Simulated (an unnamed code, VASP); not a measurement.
**One calculation of Ga2O3, two programs**

```
Ga O
1.0
     2.47495    1.42891    4.43535
    -2.47495    1.42891    4.43535
     0.00000   -2.85783    4.43535
Ga O
4 6
Direct
  0.85577 0.85577 0.85577
  0.64423 0.64423 0.64423
  0.14423 0.14423 0.14423
  0.35577 0.35577 0.35577
  0.05277 0.44723 0.75000
  0.75000 0.05277 0.44723
  0.44723 0.75000 0.05277
  0.94723 0.55277 0.25000
  0.25000 0.94723 0.55277
  0.55277 0.25000 0.94723
```

Alike in both runs: functional LDA; k mesh 6 × 6 × 6; occupations gaussian, width 0.02 eV; no spin polarisation.

The unnamed code relaxed the structure, and its values are those at the end. VASP's run is a single point on that final structure, the one shown.

|  | VASP | unnamed code |
| --- | --- | --- |
| version | VASP 6.6.1 | unnamed code |
| potentials or method | VASP PAW LDA potentials, release 64 (Ga_d, O), cutoff 520 eV | scalar-relativistic, plane waves, PAW |
| valence electrons in the cell | 88 | 88 |

|  | VASP | unnamed code | unnamed code less VASP |
| --- | --- | --- | --- |
| gap on the k mesh at the Fermi level (eV) | 3.06 | 3.04 | -0.014 |
| least direct gap on the mesh (eV) | 3.33 | 3.32 | -0.015 |
| pressure (GPa) | 2.1 | 0.0 | -2.11 |
| rms of the force components (eV/Å) | 0.013 | 0.000 | -0.0131 |

LDA's correlation is that of Perdew and Zunger in VASP and of Perdew and Wang (1992) in the unnamed code.

How long it took:

|  | unnamed code | VASP |
| --- | --- | --- |
| wall time | 11 s | not given |
| run on | 8 threads | 1 core |
| processor | Intel Xeon Platinum 8488C (Sapphire Rapids) | AMD EPYC 7R13 |
| launch command | `dft run input.yaml --threads 8 --pin off --max-ram 22528MiB --backend cpu --events-out ev --progress --plain --runs-dir out` | `mpirun -np 1 vasp_std > vasp.out` |

Each run was timed once on a shared host, so it is rough. The unnamed code's time covers its whole relaxation, of 9 steps. The unnamed code was a development build.
